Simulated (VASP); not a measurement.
Set up this calculation in VASP 6.6.1, as the native input.

| Item | Value |
| --- | --- |
| Task | single point |
| Functional | r2SCAN |
| Potentials or basis | VASP PAW PBE potentials, release 64 (Ti_sv, Al) |
| Cutoff | 520 eV |
| k mesh | 8 × 8 × 8 |
| Occupations | gaussian, width 0.1 eV |
| Spin | no spin polarisation |
| Dipole correction | no |
| Further INCAR settings | ALGO = Normal; EDIFF = 1e-07; NBANDS = 27 |

The system is TiAl2.

```xyz
6
Lattice="1.9868 -5.9692 0.0021 2.0411 5.9870 0.0551 0.0583 0.0176 4.1239" Properties=species:S:1:pos:R:3 pbc="T T T"
Ti    2.0270   -1.7592    0.0320
Ti    2.0157    1.7806    0.0652
Al    0.0397    0.0047    0.0774
Al    2.0096   -3.8601    2.1060
Al    2.0332    4.0241    2.1326
Al    2.0135    0.0118    2.0348
```

The input as run:

POSCAR

```
TiAl2
1.0
    1.9867915778     -5.9691929361      0.0021354797
    2.0411216255      5.9869778689      0.0550771964
    0.0582589234      0.0176473848      4.1238670175
Ti Al
2 4
Direct
    0.6530810729      0.3572978994      0.0026407882
    0.3501598926      0.6465156491      0.0070038384
    0.0092213345      0.0099272757      0.0186379063
    0.8202782781      0.1715917735      0.5079580568
    0.1578646697      0.8280382120      0.5059967050
    0.4933251039      0.4923950543      0.4865820119
```

INCAR.step1

```
  PREC = Accurate
  ENCUT = 520
  ISMEAR = 0
  SIGMA = 0.1
  LREAL = False
  LASPH = True
  NELM = 80
  NBANDS = 27
  GGA = PE
  ALGO = Normal
  EDIFF = 1E-4
  LWAVE = True
  LCHARG = False
```

INCAR.step2

```
  PREC = Accurate
  ENCUT = 520
  EDIFF = 1E-7
  ISMEAR = 0
  SIGMA = 0.1
  LREAL = False
  LASPH = True
  NELM = 80
  ALGO = Normal
  ISIF = 2
  LWAVE = False
  LCHARG = False
  METAGGA = R2SCAN
  LMIXTAU = True
  NBANDS = 27
  ISTART = 1
```

KPOINTS

```
regular mesh
0
Gamma
  8 8 8
```

Potentials or basis: VASP PAW PBE potentials, release 64 (Ti_sv, Al).

Run with:

```sh
$ cat potpaw_PBE.64/Ti_sv/POTCAR potpaw_PBE.64/Al/POTCAR > POTCAR
$ cp INCAR.step1 INCAR
$ mpirun -np 1 vasp_std > vasp.out
$ cp INCAR.step2 INCAR
$ mpirun -np 1 vasp_std > vasp.out
```

It gave:

The pressure is -4.2 GPa, the largest force is 1.388 eV/Å and the band gap on the k mesh is zero (bands 18 and 19 overlap by 1.21 eV).

Caveat: the stress differs along the axes, from -7 to 0 GPa; the PAW data sets were made with another functional, which shifts forces and pressure a little.

It took 84 min on 1 thread of Oxide Virtual Turin-like Processor, with other jobs on the host, peak memory 0.65 GiB.
